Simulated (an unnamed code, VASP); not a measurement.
SiO2: VASP beside the unnamed code

```
Si O
1.0
    -2.84626    2.84626    5.66054
     2.84626   -2.84626    5.66054
     2.84626    2.84626   -5.66054
Si O
4 8
Direct
  0.37500 0.98732 0.11232
  0.73732 0.12500 0.11232
  0.01268 0.62500 0.88768
  0.87500 0.26268 0.88768
  0.46920 0.96920 0.93839
  0.28080 0.71920 0.00000
  0.11668 0.11668 0.00000
  0.63332 0.13332 0.50000
  0.88332 0.88332 0.00000
  0.86668 0.36668 0.50000
  0.71920 0.28080 0.00000
  0.03080 0.53080 0.06161
```

Alike in both runs: task relaxation of cell and atoms; functional PBE; k mesh 6 × 6 × 6; occupations gaussian, width 0.02 eV; no spin polarisation.

|  | VASP | unnamed code |
| --- | --- | --- |
| version | VASP 6.6.1 | unnamed code |
| potentials or method | VASP PAW PBE potentials, release 64 (Si, O) | scalar-relativistic, plane waves, PAW |
| plane-wave cutoff (eV) | 600 | 420 |
| valence electrons in the cell | 64 | 64 |

VASP gave:

* gap on the k mesh at the Fermi level, each at its own relaxed structure (eV): 4.84
* relaxed volume (Å³/atom): 15.16
* relaxed length of the cell vector where the two differ most in proportion (Å): 6.934

Q: What did the unnamed code give for the same quantities?

A: gap on the k mesh at the Fermi level, each at its own relaxed structure (eV): 4.84; relaxed volume (Å³/atom): 15.22; relaxed length of the cell vector where the two differ most in proportion (Å): 6.937.

How long it took:

|  | VASP | unnamed code |
| --- | --- | --- |
| wall time | not given | 42 s |
| run on | 1 MPI rank | 1 thread |
| processor | AMD EPYC 7R13 (Zen 3) | Intel Xeon 6975P-C (Granite Rapids) |
| GPUs | 1 NVIDIA H100 GPU | none |
| launch command | `mpirun -np 1 vasp_std > vasp.out` | `dft run input.yaml --threads 1 --pin off --max-ram 2560MiB --backend cpu --events-out ev --progress --plain --runs-dir out` |

Each run was timed once on a host shared with other jobs, which can slow it. The unnamed code's time covers its whole relaxation, of 4 steps. The unnamed code was a development build.
